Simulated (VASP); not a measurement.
Set up this calculation in VASP 6.6.1, as the native input.

| Item | Value |
| --- | --- |
| Task | single point |
| Functional | PBE |
| Dispersion | D3(BJ) |
| Potentials or basis | VASP PAW PBE potentials, release 64 (Se) |
| Cutoff | 520 eV |
| k mesh | 9 × 9 × 9 |
| Occupations | gaussian, width 0.02 eV |
| Spin | no spin polarisation |
| Dipole correction | no |
| Further INCAR settings | ALGO = Normal; EDIFF = 1e-06; NBANDS = 27 |

The structure of Se lies in POSCAR:

```
Se
1.0
    5.4346133951      3.1376755066      1.4764701408
   -5.4346133951      3.1376755066      1.4764701408
    0.0000000000     -6.2753510132      1.4764701409
Se
6
Direct
    0.3036874235      0.1690002661      0.9159102089
    0.9159102089      0.3036874235      0.1690002661
    0.1690002661      0.9159102089      0.3036874235
    0.6963125765      0.8309997339      0.0840897911
    0.0840897911      0.6963125765      0.8309997339
    0.8309997339      0.0840897911      0.6963125765
```

One way to write it, as run:

INCAR

```
SYSTEM = Se
  PREC = Accurate
  ENCUT = 520
  EDIFF = 1E-6
  ISMEAR = 0
  SIGMA = 0.02
  LREAL = .FALSE.
  LASPH = .TRUE.
  NELM = 100
  ALGO = Normal
  ISIF = 2
  LWAVE = .FALSE.
  LCHARG = .TRUE.
  GGA = PE
  IVDW = 12
  LELF = .TRUE.
  LVHAR = .TRUE.
  NBANDS = 27
```

KPOINTS

```
regular mesh
0
G
  9 9 9
  0 0 0
```

Potentials or basis: VASP PAW PBE potentials, release 64 (Se).

The run is started by

```console
$ cat potpaw_PBE.64/Se/POTCAR > POTCAR
$ mpirun -np 1 vasp_std > vasp.out
```

Results of the run:

| Property | Result |
| --- | --- |
| Pressure | 0.1 GPa |
| Largest force | 0.023 eV/Å |
| Band gap on the k mesh | 0.98 eV (least direct gap 1.05 eV) |
| Dispersion energy per atom | -0.344 eV |

It took 4 min on 1 thread of Intel(R) Xeon(R) 6975P-C (Granite Rapids), with other jobs on the host, peak memory 0.56 GiB.
